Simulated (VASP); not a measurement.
Wanted: the native input for a VASP 6.6.1 run.

```yaml
Task: relaxation of cell and atoms
Functional: BLYP
Potentials_or_basis: VASP PAW PBE potentials, release 64 (Ca_sv)
Cutoff: 500 eV
k_mesh: 9 × 9 × 9
Occupations: fermi-dirac, width 0.1 eV
Spin: no spin polarisation
Dipole_correction: no
Further_INCAR_settings: ALGO = Normal; EDIFF = 1e-07; IBRION = 2; EDIFFG = -0.01; NSW = 80; ISIF = 3
```

The structure of Ca lies in POSCAR:

```
Ca
1.0
    3.6119528465      0.0000000000      0.0000000000
    0.0000000000      3.6119528465      0.0000000000
    0.0000000000      0.0000000000      3.6119528465
Ca
1
Direct
    0.0000000000      0.0000000000      0.0000000000
```

This isn't the form of Ca at room conditions, which is fcc.

The input as run:

INCAR

```
PREC     = Accurate       # precision mode
ENCUT    = 500            # plane-wave cutoff, eV
EDIFF    = 1E-7           # SCF threshold, eV
ISMEAR   = -1             # smearing method
SIGMA    = 0.1            # smearing width, eV
LREAL    = False          # projectors in reciprocal space
LASPH    = True           # aspherical terms in the spheres
NELM     = 120            # most SCF steps
ALGO     = Normal         # electronic algorithm
ISIF     = 3              # what is computed and relaxed
LWAVE    = False          # write WAVECAR
LCHARG   = False          # write CHGCAR
GGA      = B5             # functional
ALDAX    = 1.0          
AGGAX    = 1.0          
AGGAC    = 1.0          
ALDAC    = 0.0          
IBRION   = 2              # ionic algorithm
NSW      = 80             # ionic steps
EDIFFG   = -0.01          # ionic threshold
GGA_COMPAT= False        
NELMIN   = 4
```

KPOINTS

```
regular mesh
0
Gamma
  9 9 9
```

Potentials or basis: VASP PAW PBE potentials, release 64 (Ca_sv).

Launch:

```console
$ cat potpaw_PBE.64/Ca_sv/POTCAR > POTCAR
$ mpirun -np 1 vasp_std > vasp.out
```

Results of the run:

```yaml
Relaxed_volume: 45.49 Å³/atom
Relaxed_cell: a = 3.570 Å, b = 3.570 Å, c = 3.570 Å, α = 90.00°, β = 90.00°, γ = 90.00°
Space_group_after_relaxing_to_0.1_Å: Pm-3m (No. 221)
Energy_gained_by_relaxing: 1.3 meV/atom
Ionic_steps: 3
Pressure_after_relaxing: 0.0 GPa
Band_gap_on_the_k_mesh: zero (bands 5 and 6 overlap by 0.68 eV)
```

Caveat: the PAW data sets were made with another functional, which shifts forces and pressure a little.

Wall time 61 s on 1 thread of Intel Xeon 8481C, with other jobs on the host, peak memory 0.16 GiB.
